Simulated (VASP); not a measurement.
# ZrNb2N3 (P-3m1) in VASP: a series of runs

The runs below take ZrNb2N3 through relaxation of cell and atoms, single point, with PBE.

Everything below comes from runs of VASP 6.6.1. Logs are shortened: lines on timing, memory, paths and dates and some standing lists are left out, and cuts for length are marked.

### 1 The cell of the first run

The structure is trigonal, space group P-3m1 (No. 164). Conventional cell: a = 3.200 Å, b = 3.200 Å, c = 7.850 Å, α = 90.00°, β = 90.00°, γ = 120.00°. Zr (site symmetry -3m) has 6 N at 2.26 Å within 3.0 Å. Within 3.0 Å of Nb (site symmetry 3m) lie 6 N at 2.26 Å. N (site symmetry 3m) has 3 Nb at 2.26 Å and 3 Zr at 2.26 Å within 3.0 Å. Within 3.0 Å of N (site symmetry -3m) lie 6 Nb at 2.26 Å.

### 2 Relaxation of cell and atoms, PBE

INCAR reads:

```
SYSTEM = ZrNb2N3
  ALGO = Normal
  EDIFF = 1E-7
  EDIFFG = -0.08
  ENCUT = 600
  GGA = PE
  GGA_COMPAT = .False.
  IBRION = 2
  ISIF = 3
  ISMEAR = 0
  LASPH = .True.
  LCHARG = .False.
  LREAL = .False.
  LWAVE = .False.
  NELM = 120
  NELMIN = 4
  NSW = 36
  PREC = Accurate
  SIGMA = 0.15
```

KPOINTS reads:

```
k-points
0
Gamma
  4 4 2
  0 0 0
```

POSCAR reads:

```
ZrNb2N3
1.0
    3.2000000000      0.0000000000      0.0000000000
   -1.6000000000      2.7712812900      0.0000000000
    0.0000000000      0.0000000000      7.8500000000
Zr Nb N
1 2 3
Direct
    0.0000000000      0.0000000000      0.0000000000
    0.3333333300      0.6666666700      0.3333000000
    0.6666666700      0.3333333300      0.6667000000
    0.6666666700      0.3333333300      0.1667000000
    0.3333333300      0.6666666700      0.8333000000
    0.0000000000      0.0000000000      0.5000000000
```

Potentials or basis: VASP PAW PBE potentials, release 64 (Zr_sv, Nb_sv, N).

Launch:

```
$ cat potpaw_PBE.64/Zr_sv/POTCAR potpaw_PBE.64/Nb_sv/POTCAR potpaw_PBE.64/N/POTCAR > POTCAR
$ mpirun -np 1 vasp_std > vasp.out
```

OUTCAR:

```text
SYSTEM = ZrNb2N3
   EDIFF = 1E-7
   EDIFFG = -0.08
   ENCUT = 600
   GGA = PE
   IBRION = 2
   ISIF = 3
   ISMEAR = 0
   LASPH = .True.
   LREAL = .False.
   NELM = 120
   NELMIN = 4
   NSW = 36
   PREC = Accurate

 ion  position               nearest neighbor table
   1  0.000  0.000  0.000-   4 2.26   5 2.26   5 2.26   4 2.26   4 2.26   5 2.26   2 3.20   3 3.20
                             2 3.20   3 3.20   2 3.20   3 3.20
   2  0.333  0.667  0.333-   4 2.26   4 2.26   4 2.26   6 2.26   6 2.26   6 2.26   1 3.20   1 3.20
                             1 3.20
   3  0.667  0.333  0.667-   5 2.26   5 2.26   5 2.26   6 2.26   6 2.26   6 2.26   1 3.20   1 3.20
                             1 3.20
   4  0.667  0.333  0.167-   2 2.26   2 2.26   2 2.26   1 2.26   1 2.26   1 2.26
   5  0.333  0.667  0.833-   3 2.26   3 2.26   3 2.26   1 2.26   1 2.26   1 2.26
   6  0.000  0.000  0.500-   2 2.26   3 2.26   2 2.26   3 2.26   3 2.26   2 2.26

  LATTYP: Found a hexagonal cell.
 ALAT       =     3.2000000000
 C/A-ratio  =     2.4531250000

  Lattice vectors:

 A1 = (   3.2000000000,   0.0000000000,   0.0000000000)
 A2 = (  -1.6000000000,   2.7712812900,   0.0000000000)
 A3 = (   0.0000000000,   0.0000000000,   7.8500000000)

Analysis of symmetry for initial positions (statically):
=====================================================================
 Subroutine PRICEL returns:
 Original cell was already a primitive cell.

 Routine SETGRP: Setting up the symmetry group for a
 hexagonal supercell.

 Subroutine GETGRP returns: Found 12 space group operations
 (whereof 12 operations were pure point group operations)
 out of a pool of 24 trial point group operations.

The static configuration has the point symmetry D_3d.

Analysis of symmetry for dynamics (positions and initial velocities):
=====================================================================
 Subroutine PRICEL returns:
 Original cell was already a primitive cell.

 Routine SETGRP: Setting up the symmetry group for a
 hexagonal supercell.

 Subroutine GETGRP returns: Found 12 space group operations
 (whereof 12 operations were pure point group operations)
 out of a pool of 24 trial point group operations.

The dynamic configuration has the point symmetry D_3d.

 Subroutine INISYM returns: Found 12 space group operations
 (whereof 12 operations are pure point group operations),
 and found     1 'primitive' translations

----------------------------------------------------------------------------------------

                                     Primitive cell

  volume of cell :      69.6146

  direct lattice vectors                    reciprocal lattice vectors
     3.200000000  0.000000000  0.000000000     0.312500000  0.180421959  0.000000000
    -1.600000000  2.771281290  0.000000000     0.000000000  0.360843919  0.000000000
     0.000000000  0.000000000  7.850000000     0.000000000  0.000000000  0.127388535

  length of vectors
     3.200000000  3.199999998  7.850000000     0.360843918  0.360843919  0.127388535

  position of ions in fractional coordinates (direct lattice)
     0.000000000  0.000000000  0.000000000
     0.333333330  0.666666670  0.333300000
     0.666666670  0.333333330  0.666700000
     0.666666670  0.333333330  0.166700000
     0.333333330  0.666666670  0.833300000
     0.000000000  0.000000000  0.500000000

  ion indices of the primitive-cell ions
   primitive index   ion index
                 1           1
                 2           2
                 3           3
                 4           4
                 5           5
                 6           6

----------------------------------------------------------------------------------------

 KPOINTS: k-points

Automatic generation of k-mesh.
 Grid dimensions read from file:
 generate k-points for:    4    4    2

 Generating k-lattice:

  Cartesian coordinates                     Fractional coordinates (reciprocal lattice)
     0.078125000  0.045105490  0.000000000     0.250000000  0.000000000  0.000000000
     0.000000000  0.090210980  0.000000000     0.000000000  0.250000000  0.000000000
     0.000000000  0.000000000  0.063694268     0.000000000  0.000000000  0.500000000

  Length of vectors
     0.090210980  0.090210980  0.063694268

  Shift w.r.t. Gamma in fractional coordinates (k-lattice)
     0.000000000  0.000000000  0.000000000

 Subroutine IBZKPT returns following result:
 ===========================================

 Found      8 irreducible k-points:

 Following reciprocal coordinates:
            Coordinates               Weight
  0.000000  0.000000  0.000000      1.000000
  0.250000  0.000000  0.000000      6.000000
  0.500000  0.000000  0.000000      3.000000
  0.250000  0.250000  0.000000      6.000000
  0.000000  0.000000  0.500000      1.000000
  0.250000  0.000000  0.500000      6.000000
  0.500000  0.000000  0.500000      3.000000
  0.250000  0.250000  0.500000      6.000000
   k-points           NKPTS =      8   k-points in BZ     NKDIM =      8   number of bands    NBANDS=     31
   number of dos      NEDOS =    301   number of ions     NIONS =      6
   total plane-waves  NPLWV =  50176
   dimension x,y,z NGX =    28 NGY =   28 NGZ =   64
   dimension x,y,z NGXF=    56 NGYF=   56 NGZF=  128
   ions per type =               1   2   3
   NGX,Y,Z   is equivalent  to a cutoff of  14.55, 14.55, 13.55 a.u.
   NGXF,Y,Z  is equivalent  to a cutoff of  29.09, 29.09, 27.11 a.u.
 SYSTEM =  ZrNb2N3
   PREC   = accura    normal or accurate (medium, high low for compatibility)
   ISTART =      0    job   : 0-new  1-cont  2-samecut
   ICHARG =      2    charge: 1-file 2-atom 10-const
   ISPIN  =      1    spin polarized calculation?
   LNONCOLLINEAR =      F non collinear calculations
   LSORBIT =      F    spin-orbit coupling
   LASPH  =      T    aspherical Exc in radial PAW
   ENCUT  =  600.0 eV  44.10 Ry    6.64 a.u.   6.39  6.39 15.68*2*pi/ulx,y,z
   NELM   =    120;   NELMIN=  4; NELMDL= -5     # of ELM steps
   EDIFF  = 0.1E-06   stopping-criterion for ELM
   LREAL  =      F    real-space projection
   EDIFFG = -.8E-01   stopping-criterion for IOM
   NSW    =     36    number of steps for IOM
   IBRION =      2    ionic relax: 0-MD 1-quasi-New 2-CG
   NFREE  =      1    steps in history (QN), initial steepest desc. (CG)
   ISIF   =      3    stress and relaxation
   ISYM   =      2    0-nonsym 1-usesym 2-fastsym
   POTIM  = 0.5000    time-step for ionic-motion
   TEBEG  =    0.0;   TEEND  =   0.0 temperature during run
   PSTRESS=    0.0 pullay stress
   NELECT =      53.0000    total number of electrons
   NUPDOWN=      -1.0000    fix difference up-down
   EMIN   =  10.00;   EMAX   =-10.00  energy-range for DOS
   EFERMI =   0.00;   METHOD = LEGACY
   ISMEAR =     0;   SIGMA  =   0.15  broadening in eV -4-tet -1-fermi 0-gaus
   EFERMI_NEDOS =   21; number of points for ismear=-14 and -15
   IALGO  =     38    algorithm
   IMIX   =      4    mixing-type and parameters
     AMIX     =   0.40;   BMIX     =  1.00
     AMIX_MAG =   1.60;   BMIX_MAG =  1.00
  volume/ion in A,a.u.               =      11.60        78.30
  Fermi-wavevector in a.u.,A,eV,Ry     =   1.494858  2.824873 30.403599  2.234601
  Thomas-Fermi vector in A             =   2.607077
   LORBIT       =      0    0 simple, 1 ext, 2 COOP (PROOUT), +10 PAW based schemes
   GGA     = PE    functional components
   LHFCALC =     F    Hartree Fock is set to
   AEXX    =    0.0000 exact exchange contribution
   IVDW    =     0    specifies the selected vdW correction
   LEPSILON=     F    determine dielectric tensor
   LRPA    =     F    only Hartree local field effects (RPA)
 conjugate gradient relaxation of ions
 non-spin polarized calculation
 Gauss-broadening in eV      SIGMA  =   0.15
  energy-cutoff  :      600.00
  volume of cell :       69.61
 maximum number of plane-waves:      2348
 NGX is ok and might be reduce to    28

--------------------------------------- Ionic step        1  -------------------------------------------

 number of electron      53.0000001 magnetization

 Free energy of the ion-electron system (eV)
  ---------------------------------------------------
  ext. energy  EPLUGINS =         0.00000000
  ---------------------------------------------------
  free energy    TOTEN  =       -61.31772748 eV

  energy without entropy =      -61.28990271  energy(sigma->0) =      -61.30381509

------------------------ aborting loop because EDIFF is reached ----------------------------------------

  FORCE on cell =-STRESS in cart. coord.  units (eV):
  Direction    XX          YY          ZZ          XY          YZ          ZX
  --------------------------------------------------------------------------------------
  -------------------------------------------------------------------------------------
  Total       -3.2619549     -3.2619549     -4.9776346      0.0000000      0.0000000      0.0000000
  in kB      -75.0737802    -75.0737801   -114.5600910      0.0000000      0.0000000      0.0000000
  external PRESSURE =     -88.2358837 kB  Pullay stress =       0.0000000 kB
[... 101 lines left out ...]
  FREE ENERGIE OF THE ION-ELECTRON SYSTEM (eV)
  ---------------------------------------------------
  free  energy   TOTEN  =       -61.3976466940 eV

  energy  without entropy=      -61.3711209438  energy(sigma->0) =      -61.38438382

[... ionic steps 4 to 9 ...]

--------------------------------------- Ionic step       10  -------------------------------------------

 number of electron      53.0000000 magnetization

------------------------ aborting loop because EDIFF is reached ----------------------------------------

  FORCE on cell =-STRESS in cart. coord.  units (eV):
  Direction    XX          YY          ZZ          XY          YZ          ZX
  --------------------------------------------------------------------------------------
  -------------------------------------------------------------------------------------
  Total        0.1318360      0.1318360     -0.0690687      0.0000000      0.0000000      0.0000000
  in kB        3.1391144      3.1391144     -1.6445782      0.0000000      0.0000000      0.0000000
  external PRESSURE =       1.5445502 kB  Pullay stress =       0.0000000 kB
[... 65 lines left out ...]
  energy  without entropy=      -61.4435493579  energy(sigma->0) =      -61.45651092

--------------------------------------- Ionic step       12  -------------------------------------------

 number of electron      53.0000000 magnetization

 Free energy of the ion-electron system (eV)
  ---------------------------------------------------
  ext. energy  EPLUGINS =         0.00000000
  ---------------------------------------------------
  free energy    TOTEN  =       -61.47340493 eV

  energy without entropy =      -61.44901279  energy(sigma->0) =      -61.46120886

 E-fermi :  13.0143     XC(G=0): -12.9905

 val. band max:       12.8544436698   @ k =   0.2500   0.0000   0.5000
 cond. band min:      13.0309553444   @ k =   0.2500   0.0000   0.5000
 fundamental gap:      0.1765116747
 Fermi energy:        13.0143262609

 k-point     1 :       0.0000    0.0000    0.0000
  band No.  band energies     occupation
      1     -43.1870      2.00000
      2     -43.0800      2.00000
      3     -36.7200      2.00000
      4     -19.7066      2.00000
      5     -19.0909      2.00000
      6     -19.0261      2.00000
[... 294 lines left out ...]
  FREE ENERGIE OF THE ION-ELECTRON SYSTEM (eV)
  ---------------------------------------------------
  free  energy   TOTEN  =       -61.4734049313 eV

  energy  without entropy=      -61.4490127914  energy(sigma->0) =      -61.46120886

 reached required accuracy - stopping structural energy minimisation
```

Wall time 5.1 min (1 thread of Intel Xeon (Emerald Rapids), shared host); peak memory 0.24 GiB.

What came out:

```
Free energy                           : -61.4734 eV
Relaxed volume                        : 11.24 Å³/atom
Relaxed cell                          : a = 3.223 Å, b = 3.223 Å, c = 7.496 Å, α = 90.00°, β = 90.00°, γ = 120.00°
Space group after relaxing (to 0.1 Å) : P-3m1 (No. 164)
Energy gained by relaxing             : 25.9 meV/atom
Ionic steps                           : 12
Pressure after relaxing               : -0.3 GPa
Largest force after relaxing          : 0.078 eV/Å
Band gap on the k mesh                : zero (an odd number of electrons rules out a gap without spin polarisation)
```

Forces in eV/Å, atoms in the order of the input:
```
Zr   0.000  0.000  0.000
Nb   0.000  0.000  0.001
Nb   0.000  0.000 -0.001
N    0.000  0.000 -0.078
N    0.000  0.000  0.078
N    0.000  0.000  0.000
```

The path:
| step | energy change (eV) | largest force (eV/Å) | pressure (GPa) | volume (Å³) |
| --- | --- | --- | --- | --- |
| 1 | 0.0000 | 0.4629 | -8.82 | 69.61 |
| 2 | 0.1281 | 0.3442 | 19.57 | 63.37 |
| 3 | -0.0799 | 0.4379 | 0.75 | 67.14 |
| 4 | -0.0799 | 0.4370 | 0.96 | 67.09 |
| 5 | -0.1036 | 0.2089 | 0.54 | 67.16 |
| 6 | -0.1167 | 0.3278 | 0.18 | 67.24 |
| 7 | -0.1170 | 0.5901 | -0.39 | 67.37 |
| 8 | -0.1220 | 0.4627 | -0.08 | 67.29 |
| 9 | -0.1464 | 0.2458 | 0.00 | 67.29 |
| 10 | -0.1517 | 0.2397 | 0.15 | 67.29 |
| 11 | -0.1517 | 0.2417 | 0.18 | 67.29 |
| 12 | -0.1557 | 0.0784 | -0.35 | 67.42 |

Final structure:
```cif
data_structure
_symmetry_space_group_name_H-M 'P 1'
_symmetry_Int_Tables_number 1
_cell_length_a 3.2226
_cell_length_b 3.2226
_cell_length_c 7.4956
_cell_angle_alpha 90.000
_cell_angle_beta 90.000
_cell_angle_gamma 120.000
_cell_volume 67.42
loop_
_atom_site_label
_atom_site_type_symbol
_atom_site_fract_x
_atom_site_fract_y
_atom_site_fract_z
_atom_site_occupancy
Zr1 Zr 0.00000 0.00000 0.00000 1
Nb1 Nb 0.33333 0.66667 0.34450 1
Nb2 Nb 0.66667 0.33333 0.65550 1
N1 N 0.66667 0.33333 0.17463 1
N2 N 0.33333 0.66667 0.82537 1
N3 N 0.00000 0.00000 0.50000 1
```

Caveat: the k points lie up to 0.56 Å⁻¹ apart in the final cell, too coarse for converged energies and pressures of a metal; an odd number of electrons without spin polarisation forces a metal; a magnetic or distorted state may lie lower; the relaxation stopped at a loose force limit of 0.08 eV/Å, so its end isn't a converged minimum.

### 3 Single point, PBE

This run uses another cell than the first one, of 11.24 Å³/atom.

INCAR reads:

```
PREC = Accurate ; ENCUT = 600
EDIFF = 1E-6 ; ISMEAR = 0
SIGMA = 0.15 ; LREAL = F
LASPH = T ; NELM = 120
ALGO = Normal ; ISIF = 2
LWAVE = F ; LCHARG = T
GGA = PE ; LELF = T
LVHAR = T ; NBANDS = 36
GGA_COMPAT = F
```

KPOINTS reads:

```
Automatic mesh
0
Gamma
  4 4 2
```

POSCAR reads:

```
ZrNb2N3
1.0
    3.2234720552      0.0000000000      0.0000000000
   -1.6117360276      2.7916086882      0.0000000000
    0.0000000000      0.0000000000      7.4938351905
Zr Nb N
1 2 3
Direct
    0.0000000000      0.0000000000      0.0000000000
    0.3333333333      0.6666666667      0.3445232338
    0.6666666667      0.3333333333      0.6554767662
    0.6666666667      0.3333333333      0.1734764291
    0.3333333333      0.6666666667      0.8265235709
    0.0000000000      0.0000000000      0.5000000000
```

Potentials or basis: VASP PAW PBE potentials, release 64 (Zr_sv, Nb_sv, N).

Launch:

```
$ cat potpaw_PBE.64/Zr_sv/POTCAR potpaw_PBE.64/Nb_sv/POTCAR potpaw_PBE.64/N/POTCAR > POTCAR
$ mpirun -np 1 vasp_std > vasp.out
```

OUTCAR:

```text
PREC = Accurate
   ENCUT = 600
   EDIFF = 1E-6
   ISMEAR = 0
   LREAL = F
   LASPH = T
   NELM = 120
   ISIF = 2
   GGA = PE

 ion  position               nearest neighbor table
   1  0.000  0.000  0.000-   4 2.27   5 2.27   4 2.27   5 2.27   4 2.27   5 2.27   2 3.18   3 3.18
                             2 3.18   3 3.18   3 3.18   2 3.18
   2  0.333  0.667  0.345-   6 2.20   6 2.20   6 2.20   4 2.26   4 2.26   4 2.26   3 2.98   3 2.98
                             3 2.98   1 3.18   1 3.18   1 3.18
   3  0.667  0.333  0.655-   6 2.20   6 2.20   6 2.20   5 2.26   5 2.26   5 2.26   2 2.98   2 2.98
                             2 2.98   1 3.18   1 3.18   1 3.18
   4  0.667  0.333  0.173-   2 2.26   2 2.26   2 2.26   1 2.27   1 2.27   1 2.27
[... 504 lines left out ...]
  Total       -0.1299824     -0.1299824     -0.2215808      0.0000000     -0.0000000      0.0000000
  in kB       -3.0882499     -3.0882499     -5.2645373      0.0000000     -0.0000000      0.0000000
  external PRESSURE =      -3.8136790 kB  Pullay stress =       0.0000000 kB

 VOLUME and BASIS-vectors are now :
 -----------------------------------------------------------------------------
  energy-cutoff  :      600.00
  volume of cell :       67.43
      direct lattice vectors                 reciprocal lattice vectors
     3.223472055  0.000000000  0.000000000     0.310224498  0.179108197  0.000000000
    -1.611736028  2.791608688  0.000000000     0.000000000  0.358216395  0.000000000
     0.000000000  0.000000000  7.493835190     0.000000000  0.000000000  0.133443020

 POSITION                                       TOTAL-FORCE (eV/Angst)
 -----------------------------------------------------------------------------------
      0.00000      0.00000      0.00000         0.000000      0.000000      0.000000
     -0.00000      1.86107      2.58180        -0.000000     -0.000000     -0.011077
      1.61174      0.93054      4.91203        -0.000000      0.000000      0.011077
      1.61174      0.93054      1.30000        -0.000000      0.000000      0.039460
     -0.00000      1.86107      6.19383         0.000000     -0.000000     -0.039460
      0.00000      0.00000      3.74692         0.000000      0.000000      0.000000
 -----------------------------------------------------------------------------------
    total drift:                                0.000000      0.000000      0.000000

  FREE ENERGIE OF THE ION-ELECTRON SYSTEM (eV)
  ---------------------------------------------------
  free  energy   TOTEN  =       -61.4699225431 eV

  energy  without entropy=      -61.4466370700  energy(sigma->0) =      -61.45827981
```

Run time: 45 s. Hardware: 1 thread of Intel Xeon 8481C, shared host; peak memory 0.21 GiB.

What came out:

```yaml
Free_energy: -61.4699 eV
Pressure: -0.4 GPa
Largest_force: 0.039 eV/Å
Band_gap_on_the_k_mesh: zero (an odd number of electrons rules out a gap without spin polarisation)
```

Forces in eV/Å, atoms in the order of the input:
```
Zr   0.000  0.000  0.000
Nb   0.000  0.000 -0.011
Nb   0.000  0.000  0.011
N    0.000  0.000  0.039
N    0.000  0.000 -0.039
N    0.000  0.000  0.000
```

Caveat: the k points lie up to 0.56 Å⁻¹ apart, too coarse for converged energies and pressures of a metal; an odd number of electrons without spin polarisation forces a metal; a magnetic or distorted state may lie lower.

The gap in the log of VASP goes by the Fermi energy; the results here count the filled bands.